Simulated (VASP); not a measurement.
Set up this calculation in VASP 6.6.1, as the native input.

| Item | Value |
| --- | --- |
| Task | single point |
| Functional | PBE |
| Potentials or basis | VASP PAW PBE potentials, release 64 (Na_pv, Cl) |
| Cutoff | 520 eV |
| k mesh | 8 × 8 × 8 |
| Occupations | fermi-dirac, width 0.1 eV |
| Spin | no spin polarisation |
| Dipole correction | no |
| Further INCAR settings | ALGO = Normal; EDIFF = 1e-06; NBANDS = 14 |

The structure of NaCl lies in POSCAR:

```
NaCl
1.0
    0.0000000000      2.8594500000      2.8594500000
    2.8594500000      0.0000000000      2.8594500000
    2.8594500000      2.8594500000      0.0000000000
Na Cl
1 1
Direct
    0.0000000000      0.0000000000      0.0000000000
    0.5000000000      0.5000000000      0.5000000000
```

One way to write it, as run:

INCAR

```
ALGO     = Normal         # electronic algorithm
EDIFF    = 1E-6           # SCF threshold, eV
ENCUT    = 520            # plane-wave cutoff, eV
GGA      = PE             # functional
ISIF     = 2              # what is computed and relaxed
ISMEAR   = -1             # smearing method
LASPH    = True           # aspherical terms in the spheres
LCHARG   = False          # write CHGCAR
LREAL    = False          # projectors in reciprocal space
LWAVE    = False          # write WAVECAR
NBANDS   = 14             # bands
NELM     = 80             # most SCF steps
PREC     = Accurate       # precision mode
SIGMA    = 0.1            # smearing width, eV
```

KPOINTS

```
k-points
0
Gamma
  8 8 8
```

Potentials or basis: VASP PAW PBE potentials, release 64 (Na_pv, Cl).

Launch:

```console
$ cat potpaw_PBE.64/Na_pv/POTCAR potpaw_PBE.64/Cl/POTCAR > POTCAR
$ mpirun -np 1 vasp_std > vasp.out
```

It gave:

- Pressure: -0.3 GPa
- Band gap on the k mesh: 4.95 eV

It took 14 s on 1 thread of Intel(R) Xeon(R) Platinum 8488C (Sapphire Rapids), on a shared host, peak memory 0.16 GiB.
